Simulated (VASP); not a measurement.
Set up this calculation in VASP 6.6.1, as the native input.

* Task: single point
* Functional: PBE
* Potentials or basis: VASP PAW PBE potentials, release 64 (W_sv, Ta_pv, C)
* Cutoff: 520 eV
* k mesh: 10 × 10 × 10
* Occupations: fermi-dirac, width 0.05 eV
* Spin: no spin polarisation
* Dipole correction: no
* Further INCAR settings: ALGO = Normal; EDIFF = 1e-07; NBANDS = 24

The structure of TaWC2 lies in POSCAR:

```
TaWC2
1.0
    1.5718551461      0.9075109917      5.1016196719
   -1.5718551461      0.9075109917      5.1016196719
    0.0000000000     -1.8150219835      5.1016196719
W Ta C
1 1 2
Direct
   -0.0028920000     -0.0122870000      0.0150520000
    0.5183300000      0.4893990000      0.4874200000
    0.2571910000      0.2446260000      0.2490950000
    0.7336520000      0.7508970000      0.7564440000
```

This cell differs from its parent crystal: atoms moved at random.

The input as run:

INCAR

```
ALGO = Normal
EDIFF = 1E-7
ENCUT = 520
GGA = PE
ISIF = 2
ISMEAR = -1
LASPH = T
LCHARG = T
LELF = T
LREAL = F
LVHAR = T
LWAVE = F
NBANDS = 24
NELM = 60
PREC = Accurate
SIGMA = 0.05
```

KPOINTS

```
k-points
0
Gamma
  10 10 10
```

Potentials or basis: VASP PAW PBE potentials, release 64 (W_sv, Ta_pv, C).

Run with:

```bash
$ cat potpaw_PBE.64/W_sv/POTCAR potpaw_PBE.64/Ta_pv/POTCAR potpaw_PBE.64/C/POTCAR > POTCAR
$ mpirun -np 1 vasp_std > vasp.out
```

It gave:

```json
{"Pressure": "-1.3 GPa", "Largest force": "0.776 eV/Å", "Band gap on the k mesh": "zero (an odd number of electrons rules out a gap without spin polarisation)"}
```

Caveat: the cell differs from its parent crystal (atoms moved at random); spin-orbit coupling is left out, which moves the levels of the heavy elements.

It took 12 min on 1 thread of AMD EPYC 9R45 96-Core Processor (Zen 5) (shared host), peak memory 0.63 GiB.
